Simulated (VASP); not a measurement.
# HfC5 (F-43m) in VASP: a series of runs

The runs below take HfC5 through relaxation of cell and atoms, single point, with PBE.

Program: VASP 6.6.1. These are calculated values, not measurements. Logs are shortened: lines on timing, memory, paths and dates and some standing lists are left out, and cuts for length are marked.

### Step 1. The cell of the first run

Symmetry: F-43m, No. 216, cubic system. The conventional cell has a = 6.123 Å, b = 6.123 Å, c = 6.123 Å, α = 90.00°, β = 90.00°, γ = 90.00°. Hf (site symmetry -43m) has 16 C at 2.50 to 2.65 Å within 3.3 Å. Within 3.5 Å of C (site symmetry -43m) lie 12 C at 2.62 Å and 4 Hf at 2.65 Å. Within 2.1 Å of C (site symmetry 3m) lie 3 C at 1.59 Å.

The cell was generated, and may not be a known phase.

### Step 2. Relaxation of cell and atoms, PBE

File INCAR:

```
PREC     = Accurate       # precision mode
ENCUT    = 600            # plane-wave cutoff, eV
EDIFF    = 1E-7           # SCF threshold, eV
ISMEAR   = 0              # smearing method
SIGMA    = 0.1            # smearing width, eV
LREAL    = False          # projectors in reciprocal space
LASPH    = True           # aspherical terms in the spheres
NELM     = 120            # most SCF steps
ALGO     = Normal         # electronic algorithm
ISIF     = 3              # what is computed and relaxed
LWAVE    = False          # write WAVECAR
LCHARG   = False          # write CHGCAR
GGA      = PE             # functional
IBRION   = 2              # ionic algorithm
NSW      = 90             # ionic steps
EDIFFG   = -0.04          # ionic threshold
GGA_COMPAT= False        
NELMIN   = 4
```

File KPOINTS:

```
regular mesh
0
Gamma
  6 6 6
```

File POSCAR:

```
HfC5
1.0
    0.0000000000      3.0615498078      3.0615498078
    3.0615498078      0.0000000000      3.0615498078
    3.0615498078      3.0615498078      0.0000000000
Hf C
1 5
Direct
    0.2500000000      0.2500000000      0.2500000000
    0.0000000000      0.0000000000      0.0000000000
    0.5915408786      0.2253773641      0.5915408786
    0.5915408786      0.5915408786      0.5915408786
    0.2253773641      0.5915408786      0.5915408786
    0.5915408786      0.5915408786      0.2253773641
```

Potentials or basis: VASP PAW PBE potentials, release 64 (Hf_pv, C).

Command:

```console
$ cat potpaw_PBE.64/Hf_pv/POTCAR potpaw_PBE.64/C/POTCAR > POTCAR
$ mpirun -np 1 vasp_std > vasp.out
```

OUTCAR:

```text
PREC = Accurate
   ENCUT = 600
   EDIFF = 1E-7
   ISMEAR = 0
   LREAL = False
   LASPH = True
   NELM = 120
   ISIF = 3
   GGA = PE
   IBRION = 2
   NSW = 90
   EDIFFG = -0.04
   NELMIN = 4

 ion  position               nearest neighbor table
   1  0.250  0.250  0.250-   3 2.50   5 2.50   6 2.50   4 2.50   4 2.50   4 2.50   3 2.50   5 2.50
                             6 2.50   3 2.50   5 2.50   6 2.50   2 2.65   2 2.65   2 2.65   2 2.65
   2  0.000  0.000  0.000-   1 2.65   1 2.65   1 2.65   1 2.65
   3  0.592  0.225  0.592-   4 1.59   5 1.59   6 1.59   1 2.50   1 2.50   1 2.50
   4  0.592  0.592  0.592-   3 1.59   5 1.59   6 1.59   1 2.50   1 2.50   1 2.50
   5  0.225  0.592  0.592-   3 1.59   4 1.59   6 1.59   1 2.50   1 2.50   1 2.50
   6  0.592  0.592  0.225-   3 1.59   4 1.59   5 1.59   1 2.50   1 2.50   1 2.50

  LATTYP: Found a face centered cubic cell.
 ALAT       =     6.1230996156

  Lattice vectors:

 A1 = (   0.0000000000,   3.0615498078,   3.0615498078)
 A2 = (   3.0615498078,   0.0000000000,   3.0615498078)
 A3 = (   3.0615498078,   3.0615498078,   0.0000000000)

Analysis of symmetry for initial positions (statically):
=====================================================================
 Subroutine PRICEL returns:
 Original cell was already a primitive cell.

 Routine SETGRP: Setting up the symmetry group for a
 face centered cubic supercell.

 Subroutine GETGRP returns: Found 24 space group operations
 (whereof 24 operations were pure point group operations)
 out of a pool of 48 trial point group operations.

The static configuration has the point symmetry T_d .

Analysis of symmetry for dynamics (positions and initial velocities):
=====================================================================
 Subroutine PRICEL returns:
 Original cell was already a primitive cell.

 Routine SETGRP: Setting up the symmetry group for a
 face centered cubic supercell.

 Subroutine GETGRP returns: Found 24 space group operations
 (whereof 24 operations were pure point group operations)
 out of a pool of 48 trial point group operations.

The dynamic configuration has the point symmetry T_d .

 Subroutine INISYM returns: Found 24 space group operations
 (whereof 24 operations are pure point group operations),
 and found     1 'primitive' translations

----------------------------------------------------------------------------------------

                                     Primitive cell
[... 79 lines left out ...]
   NGXF,Y,Z  is equivalent  to a cutoff of  27.65, 27.65, 27.65 a.u.
 SYSTEM =  unknown system
   PREC   = accura    normal or accurate (medium, high low for compatibility)
   ISTART =      0    job   : 0-new  1-cont  2-samecut
   ICHARG =      2    charge: 1-file 2-atom 10-const
   ISPIN  =      1    spin polarized calculation?
   LNONCOLLINEAR =      F non collinear calculations
   LSORBIT =      F    spin-orbit coupling
   LASPH  =      T    aspherical Exc in radial PAW
   ENCUT  =  600.0 eV  44.10 Ry    6.64 a.u.   8.65  8.65  8.65*2*pi/ulx,y,z
   NELM   =    120;   NELMIN=  4; NELMDL= -5     # of ELM steps
   EDIFF  = 0.1E-06   stopping-criterion for ELM
   LREAL  =      F    real-space projection
   EDIFFG = -.4E-01   stopping-criterion for IOM
   NSW    =     90    number of steps for IOM
   IBRION =      2    ionic relax: 0-MD 1-quasi-New 2-CG
   NFREE  =      1    steps in history (QN), initial steepest desc. (CG)
   ISIF   =      3    stress and relaxation
   ISYM   =      2    0-nonsym 1-usesym 2-fastsym
   POTIM  = 0.5000    time-step for ionic-motion
   TEBEG  =    0.0;   TEEND  =   0.0 temperature during run
   PSTRESS=    0.0 pullay stress
   NELECT =      30.0000    total number of electrons
   NUPDOWN=      -1.0000    fix difference up-down
   EMIN   =  10.00;   EMAX   =-10.00  energy-range for DOS
   EFERMI =   0.00;   METHOD = LEGACY
   ISMEAR =     0;   SIGMA  =   0.10  broadening in eV -4-tet -1-fermi 0-gaus
   EFERMI_NEDOS =   21; number of points for ismear=-14 and -15
   IALGO  =     38    algorithm
   IMIX   =      4    mixing-type and parameters
     AMIX     =   0.40;   BMIX     =  1.00
     AMIX_MAG =   1.60;   BMIX_MAG =  1.00
  volume/ion in A,a.u.               =       9.57        64.55
  Fermi-wavevector in a.u.,A,eV,Ry     =   1.318754  2.492084 23.662071  1.739113
  Thomas-Fermi vector in A             =   2.448702
   LORBIT       =      0    0 simple, 1 ext, 2 COOP (PROOUT), +10 PAW based schemes
   GGA     = PE    functional components
   LHFCALC =     F    Hartree Fock is set to
   AEXX    =    0.0000 exact exchange contribution
   IVDW    =     0    specifies the selected vdW correction
   LEPSILON=     F    determine dielectric tensor
   LRPA    =     F    only Hartree local field effects (RPA)
 conjugate gradient relaxation of ions
 non-spin polarized calculation
 Gauss-broadening in eV      SIGMA  =   0.10
  energy-cutoff  :      600.00
  volume of cell :       57.39
 maximum number of plane-waves:      1936
 NGX is ok and might be reduce to    36

--------------------------------------- Ionic step        1  -------------------------------------------

 number of electron      29.9999999 magnetization

 Free energy of the ion-electron system (eV)
  ---------------------------------------------------
  ext. energy  EPLUGINS =         0.00000000
  ---------------------------------------------------
  free energy    TOTEN  =       -42.39638687 eV

  energy without entropy =      -42.37328460  energy(sigma->0) =      -42.38483574

------------------------ aborting loop because EDIFF is reached ----------------------------------------

  FORCE on cell =-STRESS in cart. coord.  units (eV):
  Direction    XX          YY          ZZ          XY          YZ          ZX
  --------------------------------------------------------------------------------------
  -------------------------------------------------------------------------------------
  Total       -0.4642176     -0.4642176     -0.4642176      0.0000000     -0.0000000     -0.0000000
  in kB      -12.9592002    -12.9592002    -12.9592002      0.0000000     -0.0000000     -0.0000000
  external PRESSURE =     -12.9592002 kB  Pullay stress =       0.0000000 kB
[... 147 lines left out ...]
--------------------------------------- Ionic step        5  -------------------------------------------

 number of electron      29.9999999 magnetization

 Free energy of the ion-electron system (eV)
  ---------------------------------------------------
  ext. energy  EPLUGINS =         0.00000000
  ---------------------------------------------------
  free energy    TOTEN  =       -42.40072763 eV

  energy without entropy =      -42.37708772  energy(sigma->0) =      -42.38890767

 E-fermi :   6.1830     XC(G=0): -12.0298

 val. band max:        6.1260395670   @ k =  -0.3333   0.3333   0.1667
 cond. band min:       6.1962726785   @ k =   0.5000   0.3333   0.0000
 fundamental gap:      0.0702331115
 Fermi energy:         6.1829882687

 k-point     1 :       0.0000    0.0000    0.0000
  band No.  band energies     occupation
      1     -25.1869      2.00000
      2     -25.1869      2.00000
      3     -25.1869      2.00000
      4     -14.8013      2.00000
      5      -4.6639      2.00000
      6      -3.9011      2.00000
[... 374 lines left out ...]
  FREE ENERGIE OF THE ION-ELECTRON SYSTEM (eV)
  ---------------------------------------------------
  free  energy   TOTEN  =       -42.4007276265 eV

  energy  without entropy=      -42.3770877189  energy(sigma->0) =      -42.38890767

 reached required accuracy - stopping structural energy minimisation
```

OSZICAR:

```text
N       E                     dE             d eps       ncg     rms          rms(c)
DAV:   1     0.112624773722E+03    0.11262E+03   -0.17726E+04   608   0.170E+03
DAV:   2    -0.383155967370E+02   -0.15094E+03   -0.14665E+03   779   0.314E+02
DAV:   3    -0.462987343714E+02   -0.79831E+01   -0.75688E+01   789   0.590E+01
[... 46 lines left out ...]
DAV:   4    -0.424007296163E+02    0.64249E-05   -0.10893E-05   711   0.230E-02    0.513E-02
DAV:   5    -0.424007283280E+02    0.12883E-05   -0.15534E-06   808   0.707E-03    0.239E-02
DAV:   6    -0.424007278109E+02    0.51710E-06   -0.60781E-07   720   0.367E-03    0.765E-03
DAV:   7    -0.424007276456E+02    0.16523E-06   -0.95714E-08   334   0.197E-03    0.500E-04
DAV:   8    -0.424007276265E+02    0.19091E-07   -0.34757E-08   331   0.111E-03
   5 F= -.42400728E+02 E0= -.42388908E+02  d E =-.130558E-03
```

CONTCAR:

```text
HfC5
   1.00000000000000
     0.0000000000000000    3.0491988480694712    3.0491988480694712
     3.0491988480694712   -0.0000000000000000    3.0491988480694712
     3.0491988480694712    3.0491988480694712   -0.0000000000000000
  Hf              C
     1     5
Direct
     0.2500000000000000    0.2500000000000000    0.2500000000000000
     0.0000000000000000    0.0000000000000000    0.0000000000000000
     0.5920766671957430    0.2237699983127691    0.5920766671957430
     0.5920766671957430    0.5920766671957430    0.5920766671957430
     0.2237699983127691    0.5920766671957430    0.5920766671957430
     0.5920766671957430    0.5920766671957430    0.2237699983127691

  0.00000000E+00  0.00000000E+00  0.00000000E+00
  0.00000000E+00  0.00000000E+00  0.00000000E+00
  0.00000000E+00  0.00000000E+00  0.00000000E+00
  0.00000000E+00  0.00000000E+00  0.00000000E+00
  0.00000000E+00  0.00000000E+00  0.00000000E+00
  0.00000000E+00  0.00000000E+00  0.00000000E+00
```

Wall time 1.8 min (1 thread of Intel Xeon (Emerald Rapids), shared host); peak memory 0.21 GiB.

Results:

| Property | Result |
| --- | --- |
| Free energy | -42.4007 eV |
| Relaxed volume | 9.45 Å³/atom |
| Relaxed cell | a = 4.312 Å, b = 4.312 Å, c = 4.312 Å, α = 60.00°, β = 60.00°, γ = 60.00° |
| Space group after relaxing (to 0.1 Å) | F-43m (No. 216) |
| Energy gained by relaxing | 0.7 meV/atom |
| Ionic steps | 5 |
| Pressure after relaxing | 0.0 GPa |
| Band gap on the k mesh | zero (bands 15 and 16 overlap by 1.68 eV) |

The path:
```tsv
step	energy change (eV)	largest force (eV/Å)	pressure (GPa)	volume (Å³)
1	0.0000	0.1350	-1.30	57.39
2	-0.0042	0.0542	-0.28	56.75
3	-0.0042	0.0481	-0.31	56.77
4	-0.0039	0.0889	0.59	56.57
5	-0.0043	0.0004	0.00	56.70
```

Final structure:
```xyz
6
Lattice="0.0000 3.0492 3.0492 3.0492 0.0000 3.0492 3.0492 3.0492 0.0000" Properties=species:S:1:pos:R:3 pbc="T T T"
Hf    1.5246    1.5246    1.5246
C     0.0000    0.0000    0.0000
C     2.4877    3.6107    2.4877
C     3.6107    3.6107    3.6107
C     3.6107    2.4877    2.4877
C     2.4877    2.4877    3.6107
```

Caveat: spin-orbit coupling is left out, which moves the levels of the heavy elements.

### Step 3. Single point, PBE

This run uses another cell than the first one, of 15.10 Å³/atom.

File INCAR:

```
SYSTEM = HfC5
PREC = Accurate
ENCUT = 600
EDIFF = 1E-6
ISMEAR = 0
SIGMA = 0.1
LREAL = .FALSE.
LASPH = .TRUE.
NELM = 120
ALGO = Normal
ISIF = 2
LWAVE = .FALSE.
LCHARG = .FALSE.
GGA = PE
NBANDS = 24
GGA_COMPAT = .FALSE.
```

File KPOINTS:

```
regular mesh
0
G
  4 4 4
  0 0 0
```

File POSCAR:

```
HfC5
1.0
    0.0000000000      3.5647878600      3.5647878600
    3.5647878600      0.0000000000      3.5647878600
    3.5647878600      3.5647878600      0.0000000000
Hf C
1 5
Direct
    0.7500000000      0.7500000000      0.7500000000
    0.0000000000      0.0000000000      0.0000000000
    0.4279621900      0.4279621900      0.4279621900
    0.4279621900      0.4279621900      0.7161134300
    0.4279621900      0.7161134300      0.4279621900
    0.7161134300      0.4279621900      0.4279621900
```

Potentials or basis: VASP PAW PBE potentials, release 64 (Hf_pv, C).

Command:

```console
$ cat potpaw_PBE.64/Hf_pv/POTCAR potpaw_PBE.64/C/POTCAR > POTCAR
$ mpirun -np 1 vasp_std > vasp.out
```

It took 48 s on 1 thread of Intel Xeon (Emerald Rapids), shared host; peak memory 0.24 GiB.

Results (log left out):

```yaml
Free_energy: -37.2229 eV
Pressure: -9.4 GPa
Largest_force: 6.982 eV/Å
Band_gap_on_the_k_mesh: zero (bands 15 and 16 overlap by 0.92 eV)
```

Forces on the atoms (eV/Å):
```
Hf   0.000  0.000  0.000
C    0.000  0.000  0.000
C   -4.031 -4.031 -4.031
C    4.031  4.031 -4.031
C    4.031 -4.031  4.031
C   -4.031  4.031  4.031
```

Levels at points of the mesh, in eV from the Fermi level:
```csv
k point,band 12,band 13,band 14,band 15,band 16,band 17,band 18,band 19
"(0.00, 0.00, 0.00)",-1.00,-1.00,-1.00,-0.60,-0.60,-0.60,2.54,2.54
"(0.50, 0.00, 0.00)",-1.47,-0.95,-0.95,0.32,0.58,0.58,2.08,2.08
"(0.50, 0.50, 0.00)",-1.20,-1.20,-1.17,-0.69,0.28,0.28,0.95,2.21
```

Caveat: the k points lie up to 0.38 Å⁻¹ apart, too coarse for converged energies and pressures of a metal; spin-orbit coupling is left out, which moves the levels of the heavy elements; forces of over 1 eV/Å act on the atoms, so gaps and moduli don't describe the material at rest.

The gap in the log of VASP goes by the Fermi energy; the results here count the filled bands.